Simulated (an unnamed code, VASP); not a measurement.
# One calculation of ZrOs, two programs

INCAR

```
SYSTEM = ZrOs
ALGO = Normal
EDIFF = 1E-6
ENCUT = 520
ISIF = 2
ISMEAR = -1
LASPH = .TRUE.
LCHARG = .TRUE.
LELF = .TRUE.
LREAL = .FALSE.
LVHAR = .TRUE.
LWAVE = .FALSE.
NBANDS = 17
NELM = 60
PREC = Accurate
SIGMA = 0.03
```

Contents of KPOINTS:

```
k-points
0
G
  13 13 13
  0 0 0
```

The input POSCAR:

```
ZrOs
1.0
    3.2630000000      0.0000000000      0.0000000000
    0.0000000000      3.2630000000      0.0000000000
    0.0000000000      0.0000000000      3.2956300000
Zr Os
1 1
Direct
    0.5000000000      0.5000000000      0.5000000000
    0.0000000000      0.0000000000      0.0000000000
```

Input for the unnamed code:

```yaml
crystal:
  lattice:
    - [3.263, 0.0, 0.0]
    - [0.0, 3.263, 0.0]
    - [0.0, 0.0, 3.29563]
  atoms:
    - { symbol: Zr, position: [0.5, 0.5, 0.5] }
    - { symbol: Os, position: [0.0, 0.0, 0.0] }
kpoints:
  mp_grid: { grid: [13, 13, 13] }
  band_path:
    path:
      - [0.0, 0.0, 0.0]
      - [0.0, 0.5, 0.0]
      - [0.5, 0.5, 0.0]
      - [0.0, 0.0, 0.0]
      - [0.0, 0.0, 0.5]
      - [0.0, 0.5, 0.5]
      - [0.5, 0.5, 0.5]
      - [0.0, 0.0, 0.5]
      - [0.0, 0.5, 0.0]
    npoints: 5
scf:
  occupations: { method: fermi_dirac, width: 0.03 }
hamiltonian:
  xc: lda
  pseudopotentials: { kind: all_electron, lapw: { basis_error: 0.00025 } }
output:
  forces: true
  stress: true
  eigenvalues: true
```

Change from the starting cell: zz strain of +1 %.

Alike in both runs: task single point; functional LDA; k mesh 13 × 13 × 13; occupations fermi-dirac, width 0.03 eV; no spin polarisation.

|  | VASP | unnamed code |
| --- | --- | --- |
| version | VASP 6.6.1 | unnamed code |
| potentials or method | VASP PAW LDA potentials, release 64 (Zr_sv, Os), cutoff 520 eV | all-electron LAPW, scalar-relativistic |

The unnamed code gave:

```
pressure (GPa)                                                : -9.4
traceless stress, the component that is largest in VASP (GPa) : -1.23
```

Q: Estimate VASP's values.

A: Pressure (GPa): -9.2; traceless stress, the component that is largest in VASP (GPa): -1.19.

LDA's correlation is that of Perdew and Zunger in VASP and of Perdew and Wang (1992) in the unnamed code. The unnamed code ran all-electron here, and VASP with PAW potentials.

Neither program's run includes spin-orbit coupling.

Run times:

|  | unnamed code | VASP |
| --- | --- | --- |
| wall time | 106 s | not given |
| run on | 1 thread | 1 core |
| processor | Arm Neoverse V1 | Intel Xeon Platinum 8488C (Sapphire Rapids) |
| launch command | `dft run input.yaml --threads 1 --pin off --max-ram 3072MiB --backend cpu --events-out ev --progress --plain --runs-dir out` | `mpirun -np 1 vasp_std > vasp.out` |

Each time is that of a single run on a host shared with other jobs, which can slow it. A time includes anything else that the run computed. The unnamed code was a development build. These times show the scale of the cost.
